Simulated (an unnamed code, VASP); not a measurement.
## Ru2F: VASP beside the unnamed code

```
Ru F
1.0
     3.94763    0.00000    0.00000
    -1.97381    3.41875    0.00000
     0.00000    0.00000    2.79126
Ru F
2 1
Cartesian
  0.0000 2.2792 1.3956
  1.9738 1.1396 1.3956
  0.0000 0.0000 0.0000
```

Change from the starting cell: species swapped into the DyCd2 type (P6/mmm, No. 191).

Alike in both runs: task single point; functional PBE; k mesh 6 × 6 × 6; occupations gaussian, width 0.1 eV; collinear spin.

```csv
,VASP,unnamed code
version,VASP 6.6.1,unnamed code
potentials or method,"VASP PAW PBE potentials, release 64 (Ru_pv, F)","scalar-relativistic, plane waves, PAW"
plane-wave cutoff (eV),520,420
valence electrons in the cell,35,39
```

```csv
,VASP,unnamed code,unnamed code less VASP
gap on the k mesh at the Fermi level (eV),none,none,-
pressure (GPa),22.9,22.6,-0.30
"traceless stress, the component that is largest in VASP (GPa)",-17.46,-16.98,+0.479
net moment per atom (μB),0.00,0.00,0.000
```

A gap of «none» marks a metal or a gap that the smearing closes. VASP's potentials hold 35 valence electrons a cell and the unnamed code's 39, so a difference there can come from the potentials and not from the codes. The unnamed code's warnings: seeded moment not kept.

The k mesh is coarse, so the values compare programs but aren't converged.

Run times:

|  | VASP | unnamed code |
| --- | --- | --- |
| wall time | not given | 4.6 s |
| run on | 1 core | 1 thread |
| processor | Intel Xeon 8259CL | Intel Xeon Platinum 8488C (Sapphire Rapids) |
| launch command | `mpirun -np 1 vasp_std > vasp.out` | `dft run input.yaml --threads 1 --pin off --max-ram 2560MiB --backend cpu --events-out ev --progress --plain --runs-dir out` |

Each time is that of a single run on a host shared with other jobs, which can slow it. A time includes anything else that the run computed. The unnamed code was a development build. These times show the scale of the cost.
